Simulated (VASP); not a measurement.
# Br (P6_3/mmc) in VASP: notebook

Br is run at these levels: PBE; tasks: relaxation of cell and atoms.

Program: VASP 6.6.1. These are calculated values, not measurements. Logs are shortened: lines on timing, memory, paths and dates and some standing lists are left out, and cuts for length are marked.

### Step 1. The cell of the first run

Symmetry: P6_3/mmc, No. 194, hexagonal system. Conventional cell: a = 3.663 Å, b = 3.663 Å, c = 5.946 Å, α = 90.00°, β = 90.00°, γ = 120.00°. Br (site symmetry -6m2) has 12 Br at 3.65 to 3.66 Å within 4.8 Å.

### Step 2. Relaxation of cell and atoms, PBE

Input file INCAR:

```
SYSTEM = Br
PREC = Accurate ; ENCUT = 600
EDIFF = 1E-6 ; ISMEAR = 0
SIGMA = 0.1 ; LREAL = .FALSE.
LASPH = .TRUE. ; NELM = 60
ALGO = Normal ; ISIF = 3
LWAVE = .FALSE. ; LCHARG = .FALSE.
GGA = PE ; IBRION = 2
NSW = 100 ; EDIFFG = -0.01
```

Input file KPOINTS:

```
regular mesh
0
G
  18 18 10
  0 0 0
```

Input file POSCAR:

```
Br
1.0
    3.6634720995      0.0000000000      0.0000000000
   -1.8317360498      3.1726599042      0.0000000000
    0.0000000000      0.0000000000      5.9460092332
Br
2
Direct
    0.3333333333      0.6666666667      0.2500000000
    0.6666666667      0.3333333333      0.7500000000
```

Potentials or basis: VASP PAW PBE potentials, release 64 (Br).

On the command line:

```bash
$ cat potpaw_PBE.64/Br/POTCAR > POTCAR
$ mpirun -np 1 vasp_std > vasp.out
```

OUTCAR:

```text
SYSTEM = Br
   PREC = Accurate
   ENCUT = 600
   EDIFF = 1E-6
   ISMEAR = 0
   LREAL = .FALSE.
   LASPH = .TRUE.
   NELM = 60
   ISIF = 3
   GGA = PE
   IBRION = 2
   NSW = 100
   EDIFFG = -0.01

 ion  position               nearest neighbor table
   1  0.333  0.667  0.250-
   2  0.667  0.333  0.750-

  LATTYP: Found a hexagonal cell.
 ALAT       =     3.6634720995
 C/A-ratio  =     1.6230529595

  Lattice vectors:

 A1 = (   3.6634720995,   0.0000000000,   0.0000000000)
 A2 = (  -1.8317360498,   3.1726599042,   0.0000000000)
 A3 = (   0.0000000000,   0.0000000000,   5.9460092332)

Analysis of symmetry for initial positions (statically):
=====================================================================
 Subroutine PRICEL returns:
 Original cell was already a primitive cell.

 Routine SETGRP: Setting up the symmetry group for a
 hexagonal supercell.

 Subroutine GETGRP returns: Found 24 space group operations
 (whereof 12 operations were pure point group operations)
 out of a pool of 24 trial point group operations.

The static configuration has the point symmetry D_3d.
 The point group associated with its full space group is D_6h.

Analysis of symmetry for dynamics (positions and initial velocities):
=====================================================================
 Subroutine PRICEL returns:
 Original cell was already a primitive cell.

 Routine SETGRP: Setting up the symmetry group for a
 hexagonal supercell.

 Subroutine GETGRP returns: Found 24 space group operations
 (whereof 12 operations were pure point group operations)
 out of a pool of 24 trial point group operations.

The dynamic configuration has the point symmetry D_3d.
 The point group associated with its full space group is D_6h.

 Subroutine INISYM returns: Found 24 space group operations
 (whereof 12 operations are pure point group operations),
 and found     1 'primitive' translations

----------------------------------------------------------------------------------------

                                     Primitive cell

  volume of cell :      69.1102

  direct lattice vectors                    reciprocal lattice vectors
     3.663472099  0.000000000  0.000000000     0.272965092  0.157596470  0.000000000
    -1.831736050  3.172659904  0.000000000     0.000000000  0.315192939  0.000000000
     0.000000000  0.000000000  5.946009233     0.000000000  0.000000000  0.168180028

  length of vectors
     3.663472099  3.663472100  5.946009233     0.315192939  0.315192939  0.168180028

  position of ions in fractional coordinates (direct lattice)
[... 106 lines left out ...]
   AEXX    =    0.0000 exact exchange contribution
   IVDW    =     0    specifies the selected vdW correction
   LEPSILON=     F    determine dielectric tensor
   LRPA    =     F    only Hartree local field effects (RPA)
 conjugate gradient relaxation of ions
 non-spin polarized calculation
 Gauss-broadening in eV      SIGMA  =   0.10
  energy-cutoff  :      600.00
  volume of cell :       69.11
 maximum number of plane-waves:      2340
 NGX is ok and might be reduce to    30

--------------------------------------- Ionic step        1  -------------------------------------------

 number of electron      13.9999995 magnetization

 Free energy of the ion-electron system (eV)
  ---------------------------------------------------
  ext. energy  EPLUGINS =         0.00000000
  ---------------------------------------------------
  free energy    TOTEN  =        -1.68872736 eV

  energy without entropy =       -1.65037703  energy(sigma->0) =       -1.66955220

------------------------ aborting loop because EDIFF is reached ----------------------------------------

  FORCE on cell =-STRESS in cart. coord.  units (eV):
  Direction    XX          YY          ZZ          XY          YZ          ZX
  --------------------------------------------------------------------------------------
  -------------------------------------------------------------------------------------
  Total       -1.3907577     -1.3907577     -1.5061172      0.0000000      0.0000000      0.0000000
  in kB      -32.2418585    -32.2418585    -34.9162319      0.0000000      0.0000000      0.0000000
  external PRESSURE =     -33.1333163 kB  Pullay stress =       0.0000000 kB
[... 23 lines left out ...]
--------------------------------------- Ionic step        2  -------------------------------------------

 number of electron      13.9999999 magnetization

 E-fermi :  -0.0670     XC(G=0):  -8.5437

 val. band max:       -0.0690728573   @ k =   0.4444   0.0556   0.2000
 cond. band min:      -0.0669416890   @ k =   0.3889   0.0556   0.3000
 fundamental gap:      0.0021311683
 Fermi energy:        -0.0669674351

 k-point     1 :       0.0000    0.0000    0.0000
  band No.  band energies     occupation
      1     -14.4484      2.00000
      2     -13.5245      2.00000
      3      -3.4978      2.00000
      4       0.0533      0.08893
      5       0.0533      0.08893
      6       0.5429      0.00000
      7       0.5429      0.00000
      8       0.6099      0.00000
      9       7.1580      0.00000
     10       8.2067      0.00000
     11      12.1575      0.00000
[... 387 lines left out ...]
  FREE ENERGIE OF THE ION-ELECTRON SYSTEM (eV)
  ---------------------------------------------------
  free  energy   TOTEN  =        -1.9049811261 eV

  energy  without entropy=       -1.8788324555  energy(sigma->0) =       -1.89190679

[... ionic steps 4 to 23 ...]

--------------------------------------- Ionic step       24  -------------------------------------------

 number of electron      14.0000001 magnetization

------------------------ aborting loop because EDIFF is reached ----------------------------------------
[... 67 lines left out ...]
--------------------------------------- Ionic step       26  -------------------------------------------

 number of electron      14.0000002 magnetization

 Free energy of the ion-electron system (eV)
  ---------------------------------------------------
  ext. energy  EPLUGINS =         0.00000000
  ---------------------------------------------------
  free energy    TOTEN  =        -2.27441507 eV

  energy without entropy =       -2.25919510  energy(sigma->0) =       -2.26680508

 E-fermi :   1.1764     XC(G=0):  -8.7917

 val. band max:        1.1740057934   @ k =   0.3333   0.2222   0.2000
 cond. band min:       1.1805903875   @ k =   0.2222  -0.0000   0.1000
 fundamental gap:      0.0065845941
 Fermi energy:         1.1763679286

 k-point     1 :       0.0000    0.0000    0.0000
  band No.  band energies     occupation
      1     -14.3206      2.00000
      2     -11.9366      2.00000
      3      -2.7479      2.00000
      4      -0.8737      2.00000
      5      -0.8737      2.00000
      6       0.9776      1.99506
      7       0.9776      1.99506
      8       2.0604      0.00000
      9       7.4625      0.00000
     10       7.8862      0.00000
     11      11.6679      0.00000
[... 351 lines left out ...]
  FREE ENERGIE OF THE ION-ELECTRON SYSTEM (eV)
  ---------------------------------------------------
  free  energy   TOTEN  =        -2.2744150656 eV

  energy  without entropy=       -2.2591951015  energy(sigma->0) =       -2.26680508

 reached required accuracy - stopping structural energy minimisation
```

CONTCAR:

```text
Br
   1.00000000000000
     3.9319705002730561   -0.0000000000018902   -0.0000000000000005
    -1.9659852501918291    3.4051863401427842    0.0000000000000004
    -0.0000000000000000    0.0000000000000008    4.2890104018381976
  Br
     2
Direct
     0.3333333332999970    0.6666666667000030    0.2500000000000000
     0.6666666667000030    0.3333333332999970    0.7500000000000000

  0.00000000E+00  0.00000000E+00  0.00000000E+00
  0.00000000E+00  0.00000000E+00  0.00000000E+00
```

Run time: 14 min. Hardware: 1 thread of Intel Xeon 6975P-C (Granite Rapids), shared host; peak memory 0.35 GiB.

What came out:

| Quantity | Value |
| --- | --- |
| Free energy | -2.2744 eV |
| Relaxed volume | 28.71 Å³/atom |
| Relaxed cell | a = 3.932 Å, b = 3.932 Å, c = 4.289 Å, α = 90.00°, β = 90.00°, γ = 120.00° |
| Space group after relaxing (to 0.1 Å) | P6_3/mmc (No. 194) |
| Energy gained by relaxing | 292.8 meV/atom |
| Ionic steps | 26 |
| Pressure after relaxing | 0.0 GPa |
| Band gap on the k mesh | zero (bands 7 and 8 overlap by 1.94 eV) |

The path:
| step | energy change (eV) | largest force (eV/Å) | pressure (GPa) | volume (Å³) |
| --- | --- | --- | --- | --- |
| 1 | 0.0000 | 0.0000 | -3.31 | 69.11 |
| 2 | -0.1320 | 0.0000 | -2.67 | 62.21 |
| 3 | -0.2163 | 0.0000 | -0.67 | 54.89 |
| 4 | -0.2191 | 0.0000 | 0.31 | 52.86 |
| 5 | -0.2196 | 0.0000 | -0.01 | 53.44 |
| 6 | -0.2195 | 0.0000 | 0.15 | 53.15 |
| 7 | -0.2233 | 0.0000 | 0.18 | 53.08 |
| 8 | -0.2494 | 0.0000 | 0.27 | 52.83 |
| 9 | -0.3412 | 0.0000 | 0.63 | 52.21 |
| 10 | -0.4923 | 0.0000 | 3.02 | 50.48 |
| 11 | -0.4824 | 0.0000 | 5.00 | 49.53 |
| 12 | -0.4943 | 0.0000 | 4.05 | 49.96 |
| 13 | -0.4946 | 0.0000 | 4.07 | 49.96 |
| 14 | -0.4955 | 0.0000 | 4.12 | 49.98 |
| 15 | -0.4969 | 0.0000 | 4.22 | 50.01 |
| 16 | -0.4981 | 0.0000 | 4.43 | 50.06 |
| 17 | -0.5002 | 0.0000 | 4.40 | 50.14 |
| 18 | -0.5061 | 0.0000 | 4.16 | 50.37 |
| 19 | -0.5173 | 0.0000 | 3.78 | 50.83 |
| 20 | -0.5368 | 0.0000 | 3.07 | 51.76 |
| 21 | -0.5650 | 0.0000 | 1.82 | 53.65 |
| 22 | -0.5854 | 0.0000 | -0.09 | 57.53 |
| 23 | -0.5854 | 0.0000 | -0.03 | 57.38 |
| 24 | -0.5854 | 0.0000 | -0.03 | 57.38 |
| 25 | -0.5855 | 0.0000 | -0.01 | 57.40 |
| 26 | -0.5857 | 0.0000 | 0.03 | 57.43 |

Final structure:
```
CELL_PARAMETERS angstrom
3.93197 0.00000 0.00000
-1.96599 3.40519 0.00000
0.00000 0.00000 4.28901
ATOMIC_POSITIONS crystal
Br 0.33333 0.66667 0.25000
Br 0.66667 0.33333 0.75000
```

Levels at points of the mesh, in eV from the Fermi level:
```csv
k point,band 5,band 6,band 7,band 8,band 9,band 10
"(0.00, 0.00, 0.00)",-2.05,-0.20,-0.20,0.88,6.29,6.71
"(0.50, 0.00, 0.00)",-2.56,-1.51,-1.13,0.29,6.32,9.93
"(0.00, 0.00, 0.50)",-1.13,-1.13,-1.13,-1.13,8.86,8.86
"(0.50, 0.00, 0.50)",-1.60,-1.60,0.11,0.11,8.30,8.30
```

Caveat: the volume moved by over 15 % at a fixed basis, so the end points are rough.

### Step 3. Relaxation of cell and atoms, PBE

Input file INCAR:

```
ALGO = Normal
EDIFF = 1E-6
EDIFFG = -0.01
ENCUT = 600
GGA = PE
IBRION = 2
ISIF = 3
ISMEAR = 0
LASPH = T
LCHARG = F
LREAL = F
LWAVE = F
NELM = 80
NSW = 100
PREC = Accurate
SIGMA = 0.02
```

Input file KPOINTS:

```
k-points
0
Gamma
  9 9 4
```

Input file POSCAR:

```
Br
1.0
    4.5397098287      0.0000000000      0.0000000000
   -2.2698549143      3.9315040374      0.0000000000
    0.0000000000      0.0000000000      9.6950102855
Br
4
Direct
    0.3333333333      0.6666666667      0.3701627438
    0.6666666667      0.3333333333      0.8701627438
    0.6666666667      0.3333333333      0.6298372562
    0.3333333333      0.6666666667      0.1298372562
```

Potentials or basis: VASP PAW PBE potentials, release 64 (Br).

On the command line:

```bash
$ cat potpaw_PBE.64/Br/POTCAR > POTCAR
$ mpirun -np 1 vasp_std > vasp.out
```

Wall time 46 s (1 thread of Intel Xeon 6975P-C (Granite Rapids), shared host); peak memory 0.35 GiB.

The run converged. Its results:

| Property | Result |
| --- | --- |
| Free energy | -6.2991 eV |
| Pressure after relaxing | 0.0 GPa |
| Largest force after relaxing | 0.008 eV/Å |
| Band gap on the k mesh | 0.89 eV (least direct gap 0.95 eV) |

Forces on the atoms (eV/Å):
```
Br   0.000  0.000  0.008
Br   0.000  0.000  0.008
Br   0.000  0.000 -0.008
Br   0.000  0.000 -0.008
```

Final structure:
```yaml
crystal:
  lattice:
    - [4.53971, 0.00000, 0.00000]
    - [-2.26985, 3.93150, 0.00000]
    - [0.00000, 0.00000, 9.69501]
  atoms:
    - { symbol: Br, position: [0.33333, 0.66667, 0.37016] }
    - { symbol: Br, position: [0.66667, 0.33333, 0.87016] }
    - { symbol: Br, position: [0.66667, 0.33333, 0.62984] }
    - { symbol: Br, position: [0.33333, 0.66667, 0.12984] }
```

Levels at points of the mesh, in eV from the valence-band top:
| k point | band 10 | band 11 | band 12 | band 13 | band 14 | band 15 | band 16 | band 17 | band 18 |
| --- | --- | --- | --- | --- | --- | --- | --- | --- | --- |
| (0.00, 0.00, 0.00) | -2.01 | -0.61 | -0.61 | -0.05 | -0.05 | 0.89 | 2.28 | 5.18 | 5.48 |
| (0.00, 0.00, 0.50) | -2.20 | -0.31 | -0.31 | -0.31 | -0.31 | 1.59 | 1.59 | 5.60 | 5.60 |

Caveat: the relaxation stopped at its first step, so nothing moved; this functional lacks dispersion, which holds the molecules together, so the pressure and a relaxed volume are unreliable. A k mesh can miss the band edges.

### Step 4. Relaxation of cell and atoms, PBE

Input file INCAR:

```
SYSTEM = Br
PREC = Accurate
ENCUT = 600
EDIFF = 1E-7
ISMEAR = 0
SIGMA = 0.1
LREAL = .FALSE.
LASPH = .TRUE.
NELM = 100
ALGO = Normal
ISIF = 3
LWAVE = .FALSE.
LCHARG = .FALSE.
GGA = PE
IBRION = 2
NSW = 100
EDIFFG = -0.01
```

Input file KPOINTS:

```
regular mesh
0
G
  12 12 6
  0 0 0
```

Input file POSCAR:

```
Br
1.0
    4.8959661692      0.0000000000      0.0000000000
   -2.4479830846      4.2400310786      0.0000000000
    0.0000000000      0.0000000000      8.9934628854
Br
4
Direct
    0.0000000000      0.0000000000      0.2500000000
    0.0000000000      0.0000000000      0.7500000000
    0.3333333333      0.6666666667      0.7500000000
    0.6666666667      0.3333333333      0.2500000000
```

Potentials or basis: VASP PAW PBE potentials, release 64 (Br).

On the command line:

```bash
$ cat potpaw_PBE.64/Br/POTCAR > POTCAR
$ mpirun -np 1 vasp_std > vasp.out
```

OUTCAR:

```text
SYSTEM = Br
   PREC = Accurate
   ENCUT = 600
   EDIFF = 1E-7
   ISMEAR = 0
   LREAL = .FALSE.
   LASPH = .TRUE.
   NELM = 100
   ISIF = 3
   GGA = PE
   IBRION = 2
   NSW = 100
   EDIFFG = -0.01

 ion  position               nearest neighbor table
   1  0.000  0.000  0.250-
   2  0.000  0.000  0.750-
   3  0.333  0.667  0.750-
   4  0.667  0.333  0.250-
[... 755 lines left out ...]

  FORCE on cell =-STRESS in cart. coord.  units (eV):
  Direction    XX          YY          ZZ          XY          YZ          ZX
  --------------------------------------------------------------------------------------
  -------------------------------------------------------------------------------------
  Total       -0.0208553     -0.0208553      0.0194129      0.0000000      0.0000000      0.0000000
  in kB       -0.1777900     -0.1777900      0.1654939      0.0000000      0.0000000      0.0000000
  external PRESSURE =      -0.0633620 kB  Pullay stress =       0.0000000 kB

 VOLUME and BASIS-vectors are now :
 -----------------------------------------------------------------------------
  energy-cutoff  :      600.00
  volume of cell :      187.94
      direct lattice vectors                 reciprocal lattice vectors
     4.911526465  0.000000000 -0.000000000     0.203602690  0.117550068 -0.000000000
    -2.455763233  4.253506690  0.000000000    -0.000000000  0.235100136 -0.000000000
     0.000000000  0.000000000  8.996136332     0.000000000 -0.000000000  0.111158831

 POSITION                                       TOTAL-FORCE (eV/Angst)
 -----------------------------------------------------------------------------------
      2.45576      4.25351      2.24903        -0.000000      0.000000     -0.000000
      2.45576      4.25351      6.74710         0.000000     -0.000000      0.000000
     -0.00000      2.83567      6.74710        -0.000000     -0.000000      0.000000
      2.45576      1.41784      2.24903         0.000000      0.000000     -0.000000
 -----------------------------------------------------------------------------------
    total drift:                                0.000000     -0.000000      0.000000

  FREE ENERGIE OF THE ION-ELECTRON SYSTEM (eV)
  ---------------------------------------------------
  free  energy   TOTEN  =        -5.1790211625 eV

  energy  without entropy=       -5.1652763745  energy(sigma->0) =       -5.17214877

 reached required accuracy - stopping structural energy minimisation
```

OSZICAR:

```text
N       E                     dE             d eps       ncg     rms          rms(c)
DAV:   1     0.224927817160E+03    0.22493E+03   -0.11802E+04  2736   0.139E+03
[... 14 lines left out ...]
DAV:   1    -0.518439286800E+01   -0.61433E-02   -0.16016E-01  2746   0.229E+00    0.386E-01
DAV:   2    -0.518029150646E+01    0.41014E-02   -0.58994E-03  2802   0.454E-01    0.166E-01
DAV:   3    -0.517903316259E+01    0.12583E-02   -0.40138E-03  2794   0.325E-01    0.149E-01
DAV:   4    -0.517903132753E+01    0.18351E-05   -0.37497E-05  3052   0.379E-02    0.147E-01
DAV:   5    -0.517902290606E+01    0.84215E-05   -0.43697E-05  2858   0.462E-02    0.251E-02
DAV:   6    -0.517902107858E+01    0.18275E-05   -0.74675E-06  2930   0.141E-02    0.203E-02
DAV:   7    -0.517902116247E+01   -0.83881E-07   -0.64270E-07  2862   0.608E-03
   2 F= -.51790212E+01 E0= -.51721488E+01  d E =-.771549E-03
```

CONTCAR:

```text
Br
   1.00000000000000
     4.9115264652241768    0.0000000000000000   -0.0000000000000000
    -2.4557632326120884    4.2535066902473782    0.0000000000000000
     0.0000000000000000    0.0000000000000000    8.9961363319135454
  Br
     4
Direct
     1.0000000000000000    1.0000000000000000    0.2500000000000000
     1.0000000000000000    1.0000000000000000    0.7500000000000000
     0.3333333332999970    0.6666666667000030    0.7500000000000000
     0.6666666667000030    0.3333333332999970    0.2500000000000000

  0.00000000E+00  0.00000000E+00  0.00000000E+00
  0.00000000E+00  0.00000000E+00  0.00000000E+00
  0.00000000E+00  0.00000000E+00  0.00000000E+00
  0.00000000E+00  0.00000000E+00  0.00000000E+00
```

It took 8.7 min on 1 thread of Intel Xeon Platinum 8375C at 2.90GHz (Ice Lake), shared host; peak memory 0.5 GiB.

Results:

* Free energy: -5.1790 eV
* Relaxed volume: 46.99 Å³/atom
* Relaxed cell: a = 4.912 Å, b = 4.912 Å, c = 8.996 Å, α = 90.00°, β = 90.00°, γ = 120.00°
* Space group after relaxing (to 0.1 Å): P6_3/mmc (No. 194)
* Energy gained by relaxing: 0.2 meV/atom
* Ionic steps: 2
* Pressure after relaxing: 0.0 GPa
* Band gap on the k mesh: zero (filled and empty bands touch)

The path:
| step | energy change (eV) | largest force (eV/Å) | pressure (GPa) | volume (Å³) |
| --- | --- | --- | --- | --- |
| 1 | 0.0000 | 0.0000 | 0.16 | 186.70 |
| 2 | -0.0008 | 0.0000 | -0.01 | 187.94 |

Final structure:
```xyz
4
Lattice="4.9115 0.0000 0.0000 -2.4558 4.2535 0.0000 0.0000 0.0000 8.9961" Properties=species:S:1:pos:R:3 pbc="T T T"
Br    2.4558    4.2535    2.2490
Br    2.4558    4.2535    6.7471
Br    0.0000    2.8357    6.7471
Br    2.4558    1.4178    2.2490
```

Caveat: this functional lacks dispersion, which binds layers or chains, so the pressure and a relaxed spacing across them are unreliable.

### Step 5. The runs side by side

| cell | k mesh | smearing | gap on the mesh (eV) | pressure (GPa) | relaxed volume (Å³/atom) |
| --- | --- | --- | --- | --- | --- |
| relaxed from a = 3.663, b = 3.663, c = 5.946 Å, angles 90.0, 90.0, 120.0°, 2 atoms, atomic positions A | 18 × 18 × 10 | gaussian 0.1 eV | none | 0.0 | 28.71 |
| relaxed from a = 4.540, b = 4.540, c = 9.695 Å, angles 90.0, 90.0, 120.0°, 4 atoms, atomic positions B | 9 × 9 × 4 | gaussian 0.02 eV | 0.89 | 0.0 | - |
| relaxed from a = 4.896, b = 4.896, c = 8.993 Å, angles 90.0, 90.0, 120.0°, 4 atoms, atomic positions C | 12 × 12 × 6 | gaussian 0.1 eV | none | 0.0 | 46.99 |

Alike in all rows: task relaxation of cell and atoms; level PBE; potentials or basis VASP PAW PBE potentials, release 64 (Br); no spin polarisation; cutoff (eV) 600.

Caveats: the volume moved by over 15 % at a fixed basis, so the end points are rough (at least some runs); the relaxation stopped at its first step, so nothing moved (at least some runs); this functional lacks dispersion, which holds the molecules together, so the pressure and a relaxed volume are unreliable (at least some runs); this functional lacks dispersion, which binds layers or chains, so the pressure and a relaxed spacing across them are unreliable (at least some runs).

Absolute energies hang on the potentials; compare differences alone.

The gap in the log of VASP goes by the Fermi energy; the results here count the filled bands.